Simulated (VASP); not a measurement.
Crystal: NbPdSe4.

```
CELL_PARAMETERS angstrom
3.61296 0.00000 0.00000
-1.80648 3.12892 0.00000
0.00000 0.00000 13.67705
ATOMIC_POSITIONS crystal
Nb 0.00000 0.00000 0.50000
Pd 0.00000 0.00000 0.00000
Se 0.33333 0.66667 0.87803
Se 0.33333 0.66667 0.37132
Se 0.66667 0.33333 0.62868
Se 0.66667 0.33333 0.12197
```

The cell was generated, and may not be a known phase.

- Program: VASP 6.6.1
- Task: relaxation of cell and atoms
- Functional: PBE
- Potentials or basis: VASP PAW PBE potentials, release 64 (Nb_sv, Pd, Se)
- Cutoff: 600 eV
- k mesh: 6 × 6 × 2
- Occupations: gaussian, width 0.1 eV
- Spin: no spin polarisation

At the start: pressure -8.5 GPa; volume 25.77 Å³/atom.

Question: Where does the relaxation end?

Answer: Over 9 steps the energy falls by 140.3 meV/atom and the volume is 23.74 Å³/atom (-7.9 %); space group P-3m1 (No. 164, to 0.1 Å) before and after.

Step by step:
```csv
step,energy change (eV),largest force (eV/Å),pressure (GPa),volume (Å³)
1,0.0000,1.7506,-8.51,154.61
2,-0.0533,2.2849,14.65,125.89
3,-0.6533,0.7404,0.62,138.68
4,-0.6538,0.7089,0.89,138.34
5,-0.7498,0.5485,0.77,139.49
6,-0.8391,0.1369,0.49,141.76
7,-0.8370,0.1553,-0.89,143.67
8,-0.8409,0.0681,-0.08,142.52
9,-0.8415,0.0315,0.02,142.47
```

Final structure:
```
Nb Pd Se
1.0
     3.62542    0.00000    0.00000
    -1.81271    3.13970    0.00000
     0.00000    0.00000   12.51622
Nb Pd Se
1 1 4
Direct
  0.00000 0.00000 0.50000
  0.00000 0.00000 0.00000
  0.33333 0.66667 0.88985
  0.33333 0.66667 0.37198
  0.66667 0.33333 0.62802
  0.66667 0.33333 0.11015
```

Caveat: this functional lacks dispersion, which binds layers or chains, so the pressure and a relaxed spacing across them are unreliable; an odd number of electrons without spin polarisation forces a metal; a magnetic or distorted state may lie lower.

Cost: the PBE cell relaxation behind this (6 atoms in its input) took 6.7 min on one MPI rank of Intel Xeon 6975P-C (Granite Rapids). The command was `mpirun -np 1 vasp_std > vasp.out`. The host was shared, so the time is rough.
